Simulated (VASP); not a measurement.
# H2CF4 in VASP: further runs

H2CF4 is run at these levels: PBE+D3(BJ); tasks: single point.

All numbers are computed with VASP 6.6.1; they aren't measurements. Logs are shortened: lines on timing, memory, paths and dates and some standing lists are left out, and cuts for length are marked.

### Step 1. The cell of the first run

The cell holds a disordered packing, 21 atoms: a = 6.887 Å, b = 6.887 Å, c = 6.887 Å, α = 90.00°, β = 90.00°, γ = 90.00°.

### Step 2. Single point, PBE+D3(BJ)

INCAR reads:

```
SYSTEM = H2CF4
PREC = Accurate ; ENCUT = 1010
EDIFF = 1E-6 ; ISMEAR = -1
SIGMA = 0.05 ; LREAL = Auto
LASPH = .TRUE. ; NELM = 120
ALGO = Normal ; ISIF = 2
LWAVE = .FALSE. ; LCHARG = .TRUE.
GGA = PE ; IVDW = 12
LELF = .TRUE. ; LVHAR = .TRUE.
NBANDS = 67 ; GGA_COMPAT = .FALSE.
```

KPOINTS reads:

```
Automatic mesh
0
G
  1 1 1
  0 0 0
```

POSCAR reads:

```
H2CF4
1.0
    6.8873110000      0.0000000000      0.0000000000
    0.0000000000      6.8873110000      0.0000000000
    0.0000000000      0.0000000000      6.8873110000
H C F
6 3 12
Direct
    0.0194560693      0.5027361186      0.6619564588
    0.1221812112      0.4655663146      0.6460286170
    0.8199571647      0.3160885286      0.0813379852
    0.8474424924      0.4055138500      0.1393722456
    0.6391609149      0.3218963105      0.6227248922
    0.6470740177      0.3821810863      0.7226477794
    0.0696933825      0.9201704410      0.4441791579
    0.6175704858      0.8841041155     -0.0420918991
    0.3701009000      0.3895134110      0.0990081615
    0.2412262202      0.8789061507      0.5449586929
    0.0407561093      1.1146730560      0.4693849312
    0.0979046830      0.9101810561      0.2543227683
   -0.0729602598      0.8124070483      0.5067289687
    0.6349647925      0.9527520973      0.1346243839
    0.4265380204      0.8363931874     -0.0808733626
    0.6768098609      1.0130223537     -0.1709520595
    0.7160414275      0.7182338651     -0.0665571803
    0.5238909641      0.4361208605      0.2000054884
    0.2305834599      0.5177927932      0.1374411581
    0.4115975016      0.4030600622     -0.0848516932
    0.3179034604      0.2124051027      0.1509878093
```

Potentials or basis: VASP PAW PBE potentials, release 64 (H_h, C_h, F_h).

Command:

```sh
cat potpaw_PBE.64/H_h/POTCAR potpaw_PBE.64/C_h/POTCAR potpaw_PBE.64/F_h/POTCAR > POTCAR
mpirun -np 1 vasp_gam > vasp.out
```

OUTCAR:

```text
SYSTEM = H2CF4
   PREC = Accurate
   ENCUT = 1010
   EDIFF = 1E-6
   ISMEAR = -1
   LREAL = Auto
   LASPH = .TRUE.
   NELM = 120
   ISIF = 2
   GGA = PE
   IVDW = 12
 IVDW          = 12

 ion  position               nearest neighbor table
   1  0.019  0.503  0.662-   2 0.76
   2  0.122  0.466  0.646-   1 0.76
   3  0.820  0.316  0.081-   4 0.76
   4  0.847  0.406  0.139-   3 0.76
   5  0.639  0.322  0.623-   6 0.81
   6  0.647  0.382  0.723-   5 0.81
   7  0.070  0.920  0.444-  13 1.30  12 1.32  11 1.37  10 1.40
   8  0.618  0.884  0.958-  14 1.31  16 1.32  17 1.34  15 1.38
   9  0.370  0.390  0.099-  20 1.30  18 1.31  21 1.32  19 1.33
  10  0.241  0.879  0.545-   7 1.40
  11  0.041  0.115  0.469-   7 1.37
  12  0.098  0.910  0.254-   7 1.32
  13  0.927  0.812  0.507-   7 1.30
  14  0.635  0.953  0.135-   8 1.31
  15  0.427  0.836  0.919-   8 1.38
  16  0.677  0.013  0.829-   8 1.32
  17  0.716  0.718  0.933-   8 1.34
  18  0.524  0.436  0.200-   9 1.31
  19  0.231  0.518  0.137-   9 1.33
  20  0.412  0.403  0.915-   9 1.30
  21  0.318  0.212  0.151-   9 1.32

  LATTYP: Found a simple cubic cell.
 ALAT       =     6.8873110000

  Lattice vectors:

 A1 = (   6.8873110000,   0.0000000000,   0.0000000000)
 A2 = (   0.0000000000,   6.8873110000,   0.0000000000)
 A3 = (   0.0000000000,   0.0000000000,   6.8873110000)

Analysis of symmetry for initial positions (statically):
=====================================================================
 Subroutine PRICEL returns:
 Original cell was already a primitive cell.

 Routine SETGRP: Setting up the symmetry group for a
 simple cubic supercell.

 Subroutine GETGRP returns: Found  1 space group operations
 (whereof  1 operations were pure point group operations)
 out of a pool of 48 trial point group operations.

The static configuration has the point symmetry C_1 .

Analysis of symmetry for dynamics (positions and initial velocities):
=====================================================================
 Subroutine PRICEL returns:
 Original cell was already a primitive cell.

 Routine SETGRP: Setting up the symmetry group for a
 simple cubic supercell.

[... 112 lines left out ...]
   ISPIN  =      1    spin polarized calculation?
   LNONCOLLINEAR =      F non collinear calculations
   LSORBIT =      F    spin-orbit coupling
   LASPH  =      T    aspherical Exc in radial PAW
   ENCUT  = 1010.0 eV  74.23 Ry    8.62 a.u.  17.85 17.85 17.85*2*pi/ulx,y,z
   NELM   =    120;   NELMIN=  2; NELMDL= -5     # of ELM steps
   EDIFF  = 0.1E-05   stopping-criterion for ELM
   LREAL  =      T    real-space projection
   EDIFFG = 0.1E-04   stopping-criterion for IOM
   NSW    =      0    number of steps for IOM
[... 5 lines left out ...]
   TEBEG  =    0.0;   TEEND  =   0.0 temperature during run
   PSTRESS=    0.0 pullay stress
   NELECT =     102.0000    total number of electrons
   NUPDOWN=      -1.0000    fix difference up-down
   EMIN   =  10.00;   EMAX   =-10.00  energy-range for DOS
   EFERMI =   0.00;   METHOD = LEGACY
   ISMEAR =    -1;   SIGMA  =   0.05  broadening in eV -4-tet -1-fermi 0-gaus
   EFERMI_NEDOS =   21; number of points for ismear=-14 and -15
   IALGO  =     38    algorithm
   IMIX   =      4    mixing-type and parameters
     AMIX     =   0.40;   BMIX     =  1.00
     AMIX_MAG =   1.60;   BMIX_MAG =  1.00
  volume/ion in A,a.u.               =      15.56       104.98
  Fermi-wavevector in a.u.,A,eV,Ry     =   1.110602  2.098734 16.781932  1.233437
  Thomas-Fermi vector in A             =   2.247156
   LORBIT       =      0    0 simple, 1 ext, 2 COOP (PROOUT), +10 PAW based schemes
   GGA     = PE    functional components
   LHFCALC =     F    Hartree Fock is set to
   AEXX    =    0.0000 exact exchange contribution
   IVDW    =    12    specifies the selected vdW correction
   LEPSILON=     F    determine dielectric tensor
   LRPA    =     F    only Hartree local field effects (RPA)
 non-spin polarized calculation
  energy-cutoff  :     1010.00
  volume of cell :      326.70
 maximum number of plane-waves:     11924
 NGX is ok and might be reduce to    70
   NGX = 35   NGY = 35   NGZ = 35

 number of electron     102.0000009 magnetization

 Free energy of the ion-electron system (eV)
  ---------------------------------------------------
  ext. energy  EPLUGINS =         0.00000000
  ---------------------------------------------------
  free energy    TOTEN  =       -97.48001122 eV

  energy without entropy =      -97.48001122  energy(sigma->0) =      -97.48001122

 E-fermi :  -4.3782     XC(G=0):  -6.5430

 val. band max:       -5.5914990161   @ k =   0.0000   0.0000   0.0000
 cond. band min:       3.1445765588   @ k =   0.0000   0.0000   0.0000
 fundamental gap:      8.7360755750
 Fermi energy:        -4.3781644731

 k-point     1 :       0.0000    0.0000    0.0000
  band No.  band energies     occupation
      1     -31.1001      2.00000
      2     -30.8572      2.00000
      3     -30.6531      2.00000
      4     -28.4365      2.00000
      5     -28.3273      2.00000
      6     -28.1896      2.00000
[... 55 lines left out ...]
     62       6.6917      0.00000
     63       6.8904      0.00000
 [bands above 63 left out]

------------------------ aborting loop because EDIFF is reached ----------------------------------------

 Edisp (eV)   -0.57698

 E8    (eV) :    -0.1260

  FORCE on cell =-STRESS in cart. coord.  units (eV):
  Direction    XX          YY          ZZ          XY          YZ          ZX
  --------------------------------------------------------------------------------------
  -------------------------------------------------------------------------------------
  Total       2.10335     1.65101     3.44037    -0.70405     0.79516    -2.31232
  in kB      10.31511     8.09674    16.87200    -3.45277     3.89956   -11.33993
  external pressure =       11.76 kB  Pullay stress =        0.00 kB

 VOLUME and BASIS-vectors are now :
 -----------------------------------------------------------------------------
  energy-cutoff  :     1010.00
  volume of cell :      326.70
      direct lattice vectors                 reciprocal lattice vectors
     6.887311000  0.000000000  0.000000000     0.145194547  0.000000000  0.000000000
     0.000000000  6.887311000  0.000000000     0.000000000  0.145194547  0.000000000
     0.000000000  0.000000000  6.887311000     0.000000000  0.000000000  0.145194547

 POSITION                                       TOTAL-FORCE (eV/Angst)
 -----------------------------------------------------------------------------------
      0.13400      3.46250      4.55910         0.362583     -0.171748     -0.035101
      0.84150      3.20650      4.44940        -0.324233      0.100636      0.056074
      5.64730      2.17700      0.56020         0.314592      0.235910      0.147604
      5.83660      2.79290      0.95990         0.141551     -0.341155     -0.243371
      4.40210      2.21700      4.28890         0.189203      0.853368      1.222729
      4.45660      2.63220      4.97710         0.034673     -0.805500     -1.577414
[... 13 lines left out ...]
      2.83480      2.77600      6.30291        -0.000390     -0.490674     -1.531692
      2.18950      1.46290      1.03990        -0.543078     -0.602648     -0.263282
 -----------------------------------------------------------------------------------
    total drift:                               -0.017352      0.005616      0.000213

  FREE ENERGIE OF THE ION-ELECTRON SYSTEM (eV)
  ---------------------------------------------------
  free  energy   TOTEN  =       -98.0569928257 eV

  energy  without entropy=      -98.0569928256  energy(sigma->0) =      -98.05699283
```

It took 70 s on 1 thread of Intel Xeon Platinum 8488C (Sapphire Rapids), shared host; peak memory 0.68 GiB.

Results:

- Free energy: -98.0570 eV
- Pressure: 1.2 GPa
- Largest force: 3.264 eV/Å
- Dispersion energy per atom: -0.027 eV

Forces in eV/Å, atoms in the order of the input:
```
H    0.363 -0.172 -0.035
H   -0.324  0.101  0.056
H    0.315  0.236  0.148
H    0.142 -0.341 -0.243
H    0.189  0.853  1.223
H    0.035 -0.805 -1.577
C    2.329  2.265  0.319
C   -1.489 -1.287 -1.164
C   -0.471  0.639  0.760
F   -1.522 -0.216 -0.914
F   -0.713 -0.462  1.013
F    0.015 -1.505 -0.429
F   -0.252 -0.077  0.001
F    0.118  0.025  0.574
F    0.803  0.691  0.459
F    0.195  0.405 -0.176
F    0.535  0.104  0.340
F    1.130  0.532  1.116
F   -0.852  0.107  0.325
F    0.000 -0.491 -1.532
F   -0.543 -0.603 -0.263
```

Stress tensor (GPa, compression positive):
```
 1.03 -0.35 -1.13
-0.35  0.81  0.39
-1.13  0.39  1.69
```

Levels at points of the mesh, in eV from the Fermi level:
```
           k point  band 49  band 50  band 51  band 52  band 53  band 54
(0.00, 0.00, 0.00)    -1.70    -1.51    -1.21     7.52     8.40     8.79
```

Caveat: the k points lie up to 0.91 Å⁻¹ apart, too coarse for converged energies, forces and pressures.

(Part 1 of 2 ends here.)
